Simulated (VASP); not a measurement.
Here is a VASP 6.6.1 calculation.

The input INCAR:

```
ALGO = Normal
EDIFF = 1E-6
ENCUT = 700
GGA = PS
GGA_COMPAT = False
ISIF = 2
ISMEAR = -1
ISPIN = 2
LASPH = True
LCHARG = False
LMAXMIX = 4
LORBIT = 11
LREAL = False
LWAVE = False
MAGMOM = 1.5 0
NBANDS = 22
NELM = 200
NUPDOWN = 1.5
PREC = Accurate
SIGMA = 0.05
```

File KPOINTS:

```
k-points
0
Gamma
  10 10 10
```

File POSCAR:

```
FeO
1.0
   -1.6021034130      1.6021034130      2.0833922500
    1.6021034130     -1.6021034130      2.0833922500
    1.6021034130      1.6021034130     -2.0833922500
Fe O
1 1
Direct
    0.0000000000      0.0000000000      0.0000000000
    0.5000000000      0.5000000000      0.0000000000
```

Potentials or basis: VASP PAW PBE potentials, release 64 (Fe_sv, O).

The run is started by

```sh
$ cat potpaw_PBE.64/Fe_sv/POTCAR potpaw_PBE.64/O/POTCAR > POTCAR
$ mpirun -np 1 vasp_std > vasp.out
```

**Question.** What does it give for the pressure?

**Answer.** -35.4 GPa.

Stress tensor (GPa, compression positive):
```
-34.05   0.00   0.00
  0.00 -34.05   0.00
  0.00   0.00 -38.20
```

Caveat: the cell stands under tension; the PAW data sets were made with another functional, which shifts forces and pressure a little; the total moment is fixed, so each spin has its own Fermi level and the state may be an excited one; a cell with one magnetic atom can't hold antiferromagnetic order, which such compounds often take.

The PBEsol single point behind this (2 atoms in its input) took 99 s (wall time) on one MPI rank of Intel Xeon Platinum 8488C (Sapphire Rapids). The host was shared with other jobs.
